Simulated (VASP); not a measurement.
# Mn (Pm-3n) in VASP: notebook

Runs on Mn. Level: PBEsol. Tasks: single point, relaxation of cell and atoms.

Everything below comes from runs of VASP 6.6.1. Logs are shortened: lines on timing, memory, paths and dates and some standing lists are left out, and cuts for length are marked.

**1. The cell of the first run**

Symmetry: Pm-3n, No. 223, cubic system. The conventional cell has a = 4.367 Å, b = 4.367 Å, c = 4.367 Å, α = 90.00°, β = 90.00°, γ = 90.00°. Within 3.2 Å of Mn (site symmetry m-3) lie 12 Mn at 2.44 Å. Within 2.9 Å of Mn (site symmetry -4m2) lie 14 Mn at 2.18 to 2.67 Å.

**2. Single point, PBEsol**

INCAR reads:

```
ALGO = Normal
EDIFF = 1E-6
ENCUT = 520
GGA = PS
ISIF = 2
ISMEAR = -1
LASPH = True
LCHARG = True
LELF = True
LREAL = False
LVHAR = True
LWAVE = False
NBANDS = 62
NELM = 80
PREC = Accurate
SIGMA = 0.1
```

KPOINTS reads:

```
k-points
0
Gamma
  6 6 6
```

POSCAR reads:

```
Mn
1.0
    4.3667542775      0.0000000000      0.0000000000
    0.0000000000      4.3667542775      0.0000000000
    0.0000000000      0.0000000000      4.3667542775
Mn
8
Direct
    0.0000000000      0.0000000000      1.0000000000
    0.5000000000      0.5000000000      0.5000000000
    0.2500000000      0.0000000000      0.5000000000
    0.7500000000      0.0000000000      0.5000000000
    0.5000000000      0.2500000000      1.0000000000
    0.5000000000      0.7500000000      1.0000000000
    1.0000000000      0.5000000000      0.2500000000
    1.0000000000      0.5000000000      0.7500000000
```

Potentials or basis: VASP PAW PBE potentials, release 64 (Mn_pv).

Command:

```
cat potpaw_PBE.64/Mn_pv/POTCAR > POTCAR
mpirun -np 1 vasp_std > vasp.out
```

OUTCAR:

```text
EDIFF = 1E-6
   ENCUT = 520
   GGA = PS
   ISIF = 2
   ISMEAR = -1
   LASPH = True
   LREAL = False
   NELM = 80
   PREC = Accurate

 ion  position               nearest neighbor table
   1  0.000  0.000  0.000-   3 2.44   4 2.44   5 2.44   6 2.44   7 2.44   8 2.44   3 2.44   4 2.44
                             7 2.44   8 2.44   5 2.44   6 2.44
   2  0.500  0.500  0.500-   3 2.44   4 2.44   5 2.44   6 2.44   7 2.44   8 2.44   5 2.44   6 2.44
                             3 2.44   4 2.44   7 2.44   8 2.44
   3  0.250  0.000  0.500-   4 2.18   4 2.18   1 2.44   1 2.44   2 2.44   2 2.44   8 2.67   5 2.67
                             5 2.67   6 2.67   6 2.67   7 2.67   8 2.67   7 2.67
   4  0.750  0.000  0.500-   3 2.18   3 2.18   1 2.44   1 2.44   2 2.44   2 2.44   8 2.67   5 2.67
                             5 2.67   6 2.67   6 2.67   7 2.67   8 2.67   7 2.67
   5  0.500  0.250  0.000-   6 2.18   6 2.18   1 2.44   2 2.44   2 2.44   1 2.44   8 2.67   4 2.67
                             3 2.67   4 2.67   3 2.67   7 2.67   7 2.67   8 2.67
   6  0.500  0.750  0.000-   5 2.18   5 2.18   1 2.44   2 2.44   2 2.44   1 2.44   8 2.67   4 2.67
                             3 2.67   4 2.67   3 2.67   7 2.67   7 2.67   8 2.67
   7  0.000  0.500  0.250-   8 2.18   8 2.18   1 2.44   2 2.44   1 2.44   2 2.44   3 2.67   4 2.67
                             5 2.67   3 2.67   4 2.67   6 2.67   5 2.67   6 2.67
   8  0.000  0.500  0.750-   7 2.18   7 2.18   1 2.44   2 2.44   1 2.44   2 2.44   3 2.67   4 2.67
                             5 2.67   3 2.67   4 2.67   6 2.67   5 2.67   6 2.67

  LATTYP: Found a simple cubic cell.
 ALAT       =     4.3667542775

  Lattice vectors:

 A1 = (   4.3667542775,   0.0000000000,   0.0000000000)
 A2 = (   0.0000000000,   4.3667542775,   0.0000000000)
 A3 = (   0.0000000000,   0.0000000000,   4.3667542775)

Analysis of symmetry for initial positions (statically):
=====================================================================
 Subroutine PRICEL returns:
 Original cell was already a primitive cell.

 Routine SETGRP: Setting up the symmetry group for a
 simple cubic supercell.

 Subroutine GETGRP returns: Found 48 space group operations
 (whereof 24 operations were pure point group operations)
 out of a pool of 48 trial point group operations.

The static configuration has the point symmetry T_h .
 The point group associated with its full space group is O_h .

Analysis of symmetry for dynamics (positions and initial velocities):
=====================================================================
 Subroutine PRICEL returns:
 Original cell was already a primitive cell.

 Routine SETGRP: Setting up the symmetry group for a
 simple cubic supercell.

 Subroutine GETGRP returns: Found 48 space group operations
 (whereof 24 operations were pure point group operations)
 out of a pool of 48 trial point group operations.

The dynamic configuration has the point symmetry T_h .
 The point group associated with its full space group is O_h .

 Subroutine INISYM returns: Found 48 space group operations
 (whereof 24 operations are pure point group operations),
 and found     1 'primitive' translations

----------------------------------------------------------------------------------------

                                     Primitive cell

  volume of cell :      83.2676

  direct lattice vectors                    reciprocal lattice vectors
     4.366754278  0.000000000  0.000000000     0.229003039  0.000000000  0.000000000
     0.000000000  4.366754278  0.000000000     0.000000000  0.229003039  0.000000000
     0.000000000  0.000000000  4.366754278     0.000000000  0.000000000  0.229003039

  length of vectors
     4.366754278  4.366754278  4.366754278     0.229003039  0.229003039  0.229003039

  position of ions in fractional coordinates (direct lattice)
     0.000000000  0.000000000  0.000000000
     0.500000000  0.500000000  0.500000000
     0.250000000  0.000000000  0.500000000
     0.750000000  0.000000000  0.500000000
     0.500000000  0.250000000  0.000000000
     0.500000000  0.750000000  0.000000000
     0.000000000  0.500000000  0.250000000
     0.000000000  0.500000000  0.750000000

  ion indices of the primitive-cell ions
   primitive index   ion index
                 1           1
                 2           2
                 3           3
                 4           4
                 5           5
                 6           6
                 7           7
                 8           8

----------------------------------------------------------------------------------------

 KPOINTS: k-points

Automatic generation of k-mesh.
 Grid dimensions read from file:
 generate k-points for:    6    6    6

 Generating k-lattice:

  Cartesian coordinates                     Fractional coordinates (reciprocal lattice)
     0.038167173  0.000000000  0.000000000     0.166666667  0.000000000  0.000000000
     0.000000000  0.038167173  0.000000000     0.000000000  0.166666667  0.000000000
     0.000000000  0.000000000  0.038167173     0.000000000  0.000000000  0.166666667

  Length of vectors
     0.038167173  0.038167173  0.038167173

  Shift w.r.t. Gamma in fractional coordinates (k-lattice)
     0.000000000  0.000000000  0.000000000

 Subroutine IBZKPT returns following result:
 ===========================================

 Found     20 irreducible k-points:

 Following reciprocal coordinates:
            Coordinates               Weight
  0.000000  0.000000  0.000000      1.000000
  0.166667  0.000000  0.000000      6.000000
  0.333333  0.000000  0.000000      6.000000
  0.500000  0.000000  0.000000      3.000000
  0.166667  0.166667  0.000000     12.000000
  0.333333  0.166667  0.000000     24.000000
[... 12 lines left out ...]
  0.500000  0.500000  0.333333      6.000000
  0.500000  0.500000  0.500000      1.000000
   k-points           NKPTS =     20   k-points in BZ     NKDIM =     20   number of bands    NBANDS=     62
   number of dos      NEDOS =    301   number of ions     NIONS =      8
   total plane-waves  NPLWV =  32768
   dimension x,y,z NGX =    32 NGY =   32 NGZ =   32
   dimension x,y,z NGXF=    64 NGYF=   64 NGZF=   64
   ions per type =               8
   NGX,Y,Z   is equivalent  to a cutoff of  12.18, 12.18, 12.18 a.u.
   NGXF,Y,Z  is equivalent  to a cutoff of  24.37, 24.37, 24.37 a.u.
 SYSTEM =  unknown system
   PREC   = accura    normal or accurate (medium, high low for compatibility)
   ISTART =      0    job   : 0-new  1-cont  2-samecut
   ICHARG =      2    charge: 1-file 2-atom 10-const
   ISPIN  =      1    spin polarized calculation?
   LNONCOLLINEAR =      F non collinear calculations
   LSORBIT =      F    spin-orbit coupling
   LASPH  =      T    aspherical Exc in radial PAW
   ENCUT  =  520.0 eV  38.22 Ry    6.18 a.u.   8.12  8.12  8.12*2*pi/ulx,y,z
   NELM   =     80;   NELMIN=  2; NELMDL= -5     # of ELM steps
   EDIFF  = 0.1E-05   stopping-criterion for ELM
   LREAL  =      F    real-space projection
   EDIFFG = 0.1E-04   stopping-criterion for IOM
   NSW    =      0    number of steps for IOM
   IBRION =     -1    ionic relax: 0-MD 1-quasi-New 2-CG
   NFREE  =      0    steps in history (QN), initial steepest desc. (CG)
   ISIF   =      2    stress and relaxation
   ISYM   =      2    0-nonsym 1-usesym 2-fastsym
   POTIM  = 0.5000    time-step for ionic-motion
   TEBEG  =    0.0;   TEEND  =   0.0 temperature during run
   PSTRESS=    0.0 pullay stress
   NELECT =     104.0000    total number of electrons
   NUPDOWN=      -1.0000    fix difference up-down
   EMIN   =  10.00;   EMAX   =-10.00  energy-range for DOS
   EFERMI =   0.00;   METHOD = LEGACY
   ISMEAR =    -1;   SIGMA  =   0.10  broadening in eV -4-tet -1-fermi 0-gaus
   EFERMI_NEDOS =   21; number of points for ismear=-14 and -15
   IALGO  =     38    algorithm
   IMIX   =      4    mixing-type and parameters
     AMIX     =   0.40;   BMIX     =  1.00
     AMIX_MAG =   1.60;   BMIX_MAG =  1.00
  volume/ion in A,a.u.               =      10.41        70.24
  Fermi-wavevector in a.u.,A,eV,Ry     =   1.763033  3.331650 42.290806  3.108287
  Thomas-Fermi vector in A             =   2.831289
   LORBIT       =      0    0 simple, 1 ext, 2 COOP (PROOUT), +10 PAW based schemes
   GGA     = PS    functional components
   LHFCALC =     F    Hartree Fock is set to
   AEXX    =    0.0000 exact exchange contribution
   IVDW    =     0    specifies the selected vdW correction
   LEPSILON=     F    determine dielectric tensor
   LRPA    =     F    only Hartree local field effects (RPA)
 non-spin polarized calculation
  energy-cutoff  :      520.00
  volume of cell :       83.27
 maximum number of plane-waves:      2272
   NGX = 17   NGY = 17   NGZ = 17

 number of electron     104.0000039 magnetization

 Free energy of the ion-electron system (eV)
  ---------------------------------------------------
  ext. energy  EPLUGINS =         0.00000000
  ---------------------------------------------------
  free energy    TOTEN  =       -77.88035924 eV

  energy without entropy =      -77.47766510  energy(sigma->0) =      -77.67901217

 E-fermi :  11.0026     XC(G=0): -14.3759

 val. band max:       10.9886739172   @ k =   0.1667   0.1667   0.0000
 cond. band min:      11.0097626818   @ k =   0.5000   0.1667   0.0000
 fundamental gap:      0.0210887646
 Fermi energy:        11.0025760028

 k-point     1 :       0.0000    0.0000    0.0000
  band No.  band energies     occupation
      1     -37.8025      2.00000
      2     -37.8025      2.00000
      3     -37.6978      2.00000
      4     -37.4374      2.00000
      5     -37.4374      2.00000
      6     -37.4374      2.00000
[... 54 lines left out ...]
     61      12.2925      0.00000
     62      12.2925      0.00000

 k-point     2 :       0.1667    0.0000    0.0000
  band No.  band energies     occupation
      1     -37.8072      2.00000
      2     -37.7710      2.00000
      3     -37.6628      2.00000
      4     -37.4314      2.00000
      5     -37.4314      2.00000
      6     -37.3957      2.00000
[... 1159 lines left out ...]
     61      12.2025      0.00001
     62      12.2026      0.00001

 k-point    20 :       0.5000    0.5000    0.5000
  band No.  band energies     occupation
      1     -37.3166      2.00000
      2     -37.3166      2.00000
      3     -37.3166      2.00000
      4     -37.3166      2.00000
      5     -37.3166      2.00000
      6     -37.3166      2.00000
[... 54 lines left out ...]
     61      12.2306      0.00001
     62      12.2306      0.00001

------------------------ aborting loop because EDIFF is reached ----------------------------------------

  FORCE on cell =-STRESS in cart. coord.  units (eV):
  Direction    XX          YY          ZZ          XY          YZ          ZX
  --------------------------------------------------------------------------------------
  -------------------------------------------------------------------------------------
  Total        0.0604584      0.0604584      0.0604584     -0.0000000      0.0000000     -0.0000000
  in kB        1.1632984      1.1632984      1.1632984     -0.0000000      0.0000000     -0.0000000
  external PRESSURE =       1.1632984 kB  Pullay stress =       0.0000000 kB

 VOLUME and BASIS-vectors are now :
 -----------------------------------------------------------------------------
  energy-cutoff  :      520.00
  volume of cell :       83.27
      direct lattice vectors                 reciprocal lattice vectors
     4.366754278  0.000000000  0.000000000     0.229003039  0.000000000  0.000000000
     0.000000000  4.366754278  0.000000000     0.000000000  0.229003039  0.000000000
     0.000000000  0.000000000  4.366754278     0.000000000  0.000000000  0.229003039

 POSITION                                       TOTAL-FORCE (eV/Angst)
 -----------------------------------------------------------------------------------
      0.00000      0.00000      0.00000         0.000000      0.000000     -0.000000
      2.18338      2.18338      2.18338         0.000000      0.000000     -0.000000
      1.09169      0.00000      2.18338        -0.000000     -0.000000      0.000000
      3.27507      0.00000      2.18338         0.000000      0.000000     -0.000000
      2.18338      1.09169      0.00000        -0.000000      0.000000     -0.000000
      2.18338      3.27507      0.00000         0.000000     -0.000000      0.000000
      0.00000      2.18338      1.09169        -0.000000     -0.000000      0.000000
      0.00000      2.18338      3.27507         0.000000      0.000000     -0.000000
 -----------------------------------------------------------------------------------
    total drift:                                0.000000     -0.000000      0.000000

  FREE ENERGIE OF THE ION-ELECTRON SYSTEM (eV)
  ---------------------------------------------------
  free  energy   TOTEN  =       -77.8803592448 eV

  energy  without entropy=      -77.4776651048  energy(sigma->0) =      -77.67901217
```

It took 1.8 min on 1 thread of Intel Xeon 6975P-C (Granite Rapids), shared host; peak memory 0.2 GiB.

Results:

```yaml
Free_energy: -77.8804 eV
Pressure: 0.1 GPa
Band_gap_on_the_k_mesh: zero (bands 52 and 53 overlap by 0.31 eV)
```

Caveat: the PAW data sets were made with another functional, which shifts forces and pressure a little; the run has no spin polarisation. Spin polarisation is off, so any magnetic state and its effect on volume and gap are missing.

(Continued in part 2 of 2.)

The gap in the log of VASP goes by the Fermi energy; the results here count the filled bands.